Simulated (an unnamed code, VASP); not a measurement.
**Two plane-wave programs on Ti2Al6CO**

INCAR

```
  PREC = Accurate
  ENCUT = 1000
  EDIFF = 1E-6
  ISMEAR = 0
  SIGMA = 0.1
  LREAL = False
  LASPH = True
  NELM = 120
  ALGO = Normal
  ISIF = 2
  LWAVE = False
  LCHARG = False
  LDIPOL = True
  IDIPOL = 3
  DIPOL = 0.5 0.5 0.322
  GGA = PE
  NBANDS = 37
  GGA_COMPAT = False
  NELMDL = -8
```

KPOINTS

```
Automatic mesh
0
Gamma
  6 6 1
```

POSCAR

```
Ti2Al6CO
1.0
    5.0969736982      0.0000000000      0.0000000000
    2.1961599276      4.5995676375      0.0000000000
    0.0000000000      0.0000000000     22.1361793001
Al Ti C O
6 2 1 1
Direct
    0.5000000000      0.0000000000      0.1806996567
    0.0000000000      0.5000000000      0.1806996567
    0.0000000000      0.0000000000      0.2421138092
    0.0000000000      0.5000000000      0.3076271391
    0.5000000000      0.0000000000      0.3076271391
    0.5000000000      0.5000000000      0.3675512016
    0.5000000000      0.5000000000      0.2421138092
    0.0000000000      0.0000000000      0.3646643612
    0.0000000000      0.0000000000      0.4895234698
    0.0000000000      0.0000000000      0.5419263703
```

Input for the unnamed code:

```yaml
crystal:
  lattice:
    - [5.0969736982, 0.0, 0.0]
    - [2.1961599276, 4.5995676375, 0.0]
    - [0.0, 0.0, 22.1361793001]
  atoms:
    - { symbol: Al, position: [0.5, 0.0, 0.1806996567] }
    - { symbol: Al, position: [0.0, 0.5, 0.1806996567] }
    - { symbol: Ti, position: [0.5, 0.5, 0.2421138092] }
    - { symbol: Al, position: [0.0, 0.0, 0.2421138092] }
    - { symbol: Al, position: [0.0, 0.5, 0.3076271391] }
    - { symbol: Al, position: [0.5, 0.0, 0.3076271391] }
    - { symbol: Ti, position: [0.0, 0.0, 0.3646643612] }
    - { symbol: Al, position: [0.5, 0.5, 0.3675512016] }
    - { symbol: C, position: [0.0, 0.0, 0.4895234698] }
    - { symbol: O, position: [0.0, 0.0, 0.5419263703] }
basis:
  ecutwfc: 420
kpoints:
  mp_grid: { grid: [6, 6, 1] }
hamiltonian:
  xc: pbe
  pseudopotentials: { kind: paw, paw: { folder: soft_1 } }
scf:
  occupations: { method: gaussian, width: 0.1 }
output:
  forces: true
  eigenvalues: true
efield:
  axis: 3
  dipole_correction: true
  ramp_width: 0.04
```

Alike in both runs: task single point; functional PBE; k mesh 6 × 6 × 1; occupations gaussian, width 0.1 eV; no spin polarisation.

```csv
,VASP,unnamed code
version,VASP 6.6.1,unnamed code
potentials or method,"VASP PAW PBE potentials, release 64 (Al, Ti_sv, C_h, O_h)","scalar-relativistic, plane waves, PAW"
plane-wave cutoff (eV),1000,420
valence electrons in the cell,52,52
```

|  | VASP | unnamed code | unnamed code less VASP |
| --- | --- | --- | --- |
| gap on the k mesh at the Fermi level (eV) | none | none | - |
| rms of the force components (eV/Å) | 0.510 | 0.513 | +0.0029 |

A gap of «none» marks a metal or a gap that the smearing closes. The functional is the same, so the differences come from potentials, cutoffs and numerics.

Run times:

|  | unnamed code | VASP |
| --- | --- | --- |
| wall time | 21 s | not given |
| run on | 1 thread | 1 core |
| processor | Arm Neoverse V2 | Intel Xeon Platinum 8375C (Ice Lake) |
| launch command | `dft run input.yaml --threads 1 --pin off --max-ram 3072MiB --backend cpu --events-out ev --progress --plain --runs-dir out` | `mpirun -np 1 vasp_std > vasp.out` |

Each time is that of a single run on a shared host, so it is rough. A time includes anything else that the run computed. The unnamed code was a development build. These times show the scale of the cost.
